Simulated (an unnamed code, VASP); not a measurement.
**One calculation of SiO2, two programs**

Contents of INCAR:

```
ALGO = Normal
EDIFF = 1E-6
ENCUT = 520
GGA = PE
ISIF = 2
ISMEAR = 0
LASPH = T
LCHARG = F
LREAL = F
LWAVE = F
NBANDS = 25
NELM = 80
PREC = Accurate
SIGMA = 0.05
```

Contents of KPOINTS:

```
k-points
0
Gamma
  6 6 8
```

The input POSCAR:

```
SiO2
1.0
    4.2361165246      0.0000000000      0.0000000000
    0.0000000000      4.0666718636      0.0000000000
    0.0000000000      0.0000000000      2.6904781099
Si O
2 4
Direct
    0.5000000000      0.5000000000      0.5000000000
    0.0000000000      0.0000000000      0.0000000000
    0.6930152168      0.6930152168      0.0000000000
    0.1930152168      0.8069847832      0.5000000000
    0.3069847832      0.3069847832      0.0000000000
    0.8069847832      0.1930152168      0.5000000000
```

Input for the unnamed code:

```yaml
crystal:
  lattice:
    - [4.2361165246, 0.0, 0.0]
    - [0.0, 4.0666718636, 0.0]
    - [0.0, 0.0, 2.6904781099]
  atoms:
    - { symbol: Si, position: [0.5, 0.5, 0.5] }
    - { symbol: Si, position: [0.0, 0.0, 0.0] }
    - { symbol: O, position: [0.6930152168, 0.6930152168, 0.0] }
    - { symbol: O, position: [0.1930152168, 0.8069847832, 0.5] }
    - { symbol: O, position: [0.3069847832, 0.3069847832, 0.0] }
    - { symbol: O, position: [0.8069847832, 0.1930152168, 0.5] }
basis:
  ecutwfc: 420
kpoints:
  mp_grid: { grid: [6, 6, 8] }
hamiltonian:
  xc: pbe
scf:
  occupations: { method: gaussian, width: 0.05 }
output:
  forces: true
  stress: true
  eigenvalues: true
```

Change from the starting cell: strain -0.0400 x Voigt [0, 1, 0, 0, 0, 0], atoms carried along.

Alike in both runs: task single point; functional PBE; k mesh 6 × 6 × 8; occupations gaussian, width 0.05 eV; no spin polarisation.

|  | VASP | unnamed code |
| --- | --- | --- |
| version | VASP 6.6.1 | unnamed code |
| potentials or method | VASP PAW PBE potentials, release 64 (Si, O) | scalar-relativistic, plane waves, PAW |
| plane-wave cutoff (eV) | 520 | 420 |
| valence electrons in the cell | 32 | 32 |

VASP gave:

| Quantity | Value |
| --- | --- |
| gap on the k mesh at the Fermi level (eV) | 5.64 |
| least direct gap on the mesh (eV) | 5.64 |
| pressure (GPa) | 12.5 |
| traceless stress, the component that is largest in VASP (GPa) | 8.69 |
| rms of the force components (eV/Å) | 0.200 |

**Question.** Estimate the unnamed code's values.

**Answer.** gap on the k mesh at the Fermi level (eV): 5.65; least direct gap on the mesh (eV): 5.65; pressure (GPa): 12.3; traceless stress, the component that is largest in VASP (GPa): 8.89; rms of the force components (eV/Å): 0.193.

Atom by atom the forces differ by 0.007 eV/Å (rms over components). With one functional, cell and mesh, what is left measures potentials, basis and numerics.

How long it took:

|  | unnamed code | VASP |
| --- | --- | --- |
| wall time | 11 s | not given |
| run on | 1 thread | 1 core |
| processor | AMD EPYC 7571 | Intel Xeon Platinum 8259CL (Skylake/Cascade Lake) |
| launch command | `dft run input.yaml --threads 1 --pin off --max-ram 2560MiB --backend cpu --events-out ev --progress --plain --runs-dir out` | `mpirun -np 1 vasp_std > vasp.out` |

Each time is that of a single run on a shared host, so it is rough. A time includes anything else that the run computed. The unnamed code was a development build. These times show the scale of the cost.
